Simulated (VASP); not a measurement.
Wanted: the native input for a VASP 6.6.1 run.

```
Task                   : single point
Functional             : PBEsol
Potentials or basis    : VASP PAW PBE potentials, release 64 (In_d, Sb)
Cutoff                 : 520 eV
k mesh                 : 2 × 2 × 2
Occupations            : gaussian, width 0.1 eV
Spin                   : no spin polarisation
Dipole correction      : no
Further INCAR settings : ALGO = Normal; EDIFF = 1e-06; NBANDS = 40
```

The structure of In2Sb lies in POSCAR:

```
In2Sb
1.0
    5.3792242886      0.0665854592     -0.0890955803
   -2.6319474451      4.5246579374      0.0332282559
   -0.1113309177     -0.0163326838      6.7676131150
In Sb
4 2
Direct
    0.6481520094      0.3217328887      0.2592603316
    0.3408916731      0.6889768391      0.7489397892
    0.0039596329     -0.0172127848      0.5043807197
   -0.0001598438      0.0125958985     -0.0128683433
    0.6709838461      0.3524006150      0.7490176419
    0.3359372039      0.6577829251      0.2627146775
```

The input as run:

INCAR

```
PREC = Accurate
ENCUT = 520
EDIFF = 1E-6
ISMEAR = 0
SIGMA = 0.1
LREAL = False
LASPH = True
NELM = 80
ALGO = Normal
ISIF = 2
LWAVE = False
LCHARG = False
GGA = PS
NBANDS = 40
```

KPOINTS

```
Automatic mesh
0
Gamma
  2 2 2
```

Potentials or basis: VASP PAW PBE potentials, release 64 (In_d, Sb).

Command:

```console
$ cat potpaw_PBE.64/In_d/POTCAR potpaw_PBE.64/Sb/POTCAR > POTCAR
$ mpirun -np 1 vasp_std > vasp.out
```

It gave:

| Item | Value |
| --- | --- |
| Pressure | -2.0 GPa |
| Largest force | 0.287 eV/Å |
| Band gap on the k mesh | zero (band 31 reaches 7.49 eV, above the bottom of band 32 at 6.24 eV) |

Caveat: the k points lie up to 0.69 Å⁻¹ apart; the PAW data sets were made with another functional, which shifts forces and pressure a little; spin-orbit coupling is left out, which moves the levels of the heavy elements.

It took 73 s on 1 thread of Intel Xeon 8259CL (shared host), peak memory 0.28 GiB.
